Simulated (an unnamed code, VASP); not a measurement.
Mg12ClF23 in VASP and in the unnamed code

```
Mg Cl F
1.0
     4.64398    4.73495    0.00000
    -4.64398    4.73495    0.00000
     0.00000    0.00000    9.27699
Mg Cl F
12 1 23
Direct
  0.50948 0.04173 0.16667
  0.50085 0.99357 0.50130
  0.50085 0.99357 0.83204
  0.00163 0.49962 0.16667
  0.99956 0.49567 0.50159
  0.99956 0.49567 0.83175
  0.00316 0.00442 0.99890
  0.00316 0.00442 0.33443
  0.00029 0.99200 0.66667
  0.50209 0.47839 0.98443
  0.50209 0.47839 0.34890
  0.50034 0.50206 0.66667
  0.45056 0.71328 0.16667
  0.49346 0.69209 0.50131
  0.49346 0.69209 0.83203
  0.99182 0.19684 0.16667
  0.99062 0.19329 0.50578
  0.99062 0.19329 0.82756
  0.51914 0.31923 0.16667
  0.51141 0.29566 0.51160
  0.51141 0.29566 0.82173
  0.99921 0.80445 0.16667
  0.00970 0.80041 0.49613
  0.00970 0.80041 0.83721
  0.30455 0.03741 0.99493
  0.30455 0.03741 0.33840
  0.30356 0.99556 0.66667
  0.80396 0.49975 0.99692
  0.80396 0.49975 0.33641
  0.80363 0.51048 0.66667
  0.69900 0.01075 0.99674
  0.69900 0.01075 0.33659
  0.69776 0.97959 0.66667
  0.19426 0.47372 0.99382
  0.19426 0.47372 0.33951
  0.19733 0.49488 0.66667
```

Alike in both runs: functional PBE; k mesh 3 × 3 × 2; occupations fermi-dirac, width 0.01 eV; no spin polarisation.

The unnamed code relaxed the structure, and its values are those at the end. VASP's run is a single point on that final structure, the one shown.

|  | VASP | unnamed code |
| --- | --- | --- |
| version | VASP 6.6.1 | unnamed code |
| potentials or method | VASP PAW PBE potentials, release 64 (Mg, Cl, F) | plane-wave PAW, scalar-relativistic |
| plane-wave cutoff (eV) | 520 | 420 |
| valence electrons in the cell | 192 | 288 |

The unnamed code gave:

```
gap on the k mesh at the Fermi level (eV) : 5.92
pressure (GPa)                            : 3.7
rms of the force components (eV/Å)        : 0.003
```

Task: Estimate VASP's values.

Result: gap on the k mesh at the Fermi level (eV): 5.90; pressure (GPa): 2.9; rms of the force components (eV/Å): 0.005.

With one functional, cell and mesh, what is left measures potentials, basis and numerics. VASP's potentials hold 192 valence electrons a cell and the unnamed code's 288, so a difference there can come from the potentials and not from the codes. The unnamed code's warnings: stress scf threshold loose.

Cost of the runs:

- unnamed code: 8.8 min of wall time on 1 thread of an Arm Neoverse V2, started by `dft run input.yaml --threads 1 --pin off --max-ram 3072MiB --backend cpu --events-out ev --progress --plain --runs-dir out`.

Each time is that of a single run on a shared host, so it is rough. The unnamed code's time covers its whole relaxation, of 7 steps. The unnamed code was a development build. These times show the scale of the cost.
